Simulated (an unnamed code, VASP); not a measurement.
# Sb: VASP beside the unnamed code

```
CELL_PARAMETERS angstrom
6.92800 0.00000 0.00000
-3.46400 5.99983 0.00000
0.00000 0.00000 23.49000
ATOMIC_POSITIONS crystal
Sb 0.66667 0.66667 0.61439
Sb 0.34682 0.99771 0.61438
Sb 0.01602 0.33446 0.61407
Sb 0.34344 0.32857 0.68526
Sb 0.00484 0.66529 0.68273
Sb 0.68160 0.00503 0.68522
```

Alike in both runs: task single point; functional PBEsol; dispersion D3(BJ); k mesh 6 × 6 × 1; occupations gaussian, width 0.04 eV; no spin polarisation.

|  | VASP | unnamed code |
| --- | --- | --- |
| version | VASP 6.6.1 | unnamed code |
| potentials or method | VASP PAW PBE potentials, release 64 (Sb) | scalar-relativistic, plane waves, PAW |
| plane-wave cutoff (eV) | 400 | 420 |
| valence electrons in the cell | 30 | 90 |

|  | VASP | unnamed code | unnamed code less VASP |
| --- | --- | --- | --- |
| gap on the k mesh at the Fermi level (eV) | 1.01 | 1.00 | -0.008 |
| least direct gap on the mesh (eV) | 1.12 | 1.09 | -0.029 |
| rms of the force components (eV/Å) | 0.091 | 0.052 | -0.0394 |

VASP's potentials were made for PBE, not for PBEsol, and the unnamed code warns of the same on its side. Atom by atom the forces differ by 0.071 eV/Å (rms over components). VASP's potentials hold 30 valence electrons a cell and the unnamed code's 90, so a difference there can come from the potentials and not from the codes.

Neither program's run includes spin-orbit coupling.

Cost of the runs:

|  | VASP | unnamed code |
| --- | --- | --- |
| wall time | not given | 42 s |
| run on | 1 core | 2 threads |
| processor | virtual AMD Turin | AMD EPYC 7R13 (Zen 3) |
| launch command | `mpirun -np 1 vasp_std > vasp.out` | `dft run input.yaml --threads 2 --pin off --max-ram 32768MiB --backend cpu --events-out ev --progress --plain --runs-dir out` |

Each run was timed once on a shared host, so it is rough. A run may also have computed things that aren't shown. The unnamed code was a development build. These times show the scale of the cost.
